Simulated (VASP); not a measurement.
A run of VASP 6.6.1:

File INCAR:

```
ALGO     = Normal         # electronic algorithm
DIPOL    = 0.5 0.5 0.636
EDIFF    = 1E-6           # SCF threshold, eV
ENCUT    = 400            # plane-wave cutoff, eV
GGA_COMPAT= F            
IDIPOL   = 3            
ISIF     = 2              # what is computed and relaxed
ISMEAR   = 0              # smearing method
LASPH    = T              # aspherical terms in the spheres
LCHARG   = F              # write CHGCAR
LDIPOL   = T            
LREAL    = F              # projectors in reciprocal space
LWAVE    = F              # write WAVECAR
NBANDS   = 19             # bands
NELM     = 120            # most SCF steps
NELMDL   = -8           
PREC     = Accurate       # precision mode
SIGMA    = 0.04           # smearing width, eV
```

KPOINTS

```
k-points
0
Gamma
  12 12 1
```

Contents of POSCAR:

```
TiS2
1.0
    3.3953911768      0.0000000000      0.0000000000
   -1.6976955884      2.9404950149      0.0000000000
    0.0000000000      0.0000000000     24.5000000000
S Ti
2 1
Direct
    0.3333333333      0.6666666667      0.5795623657
    0.0000000000      0.0000000000      0.6928717450
    0.6666666667      0.3333333333      0.6366933671
```

Potentials or basis: VASP PAW LDA potentials, release 64 (S, Ti_sv).

The run is started by

```console
$ cat potpaw_LDA.64/S/POTCAR potpaw_LDA.64/Ti_sv/POTCAR > POTCAR
$ mpirun -np 1 vasp_std > vasp.out
```

Hardware: 1 thread of Intel Xeon 8259CL (shared host).

Q: How long does it take, and how much memory?

A: Wall time 3.6 min on 1 thread of Intel Xeon 8259CL, with other jobs on the host, peak memory 0.25 GiB. Counts: scf iterations 30, k points 19.
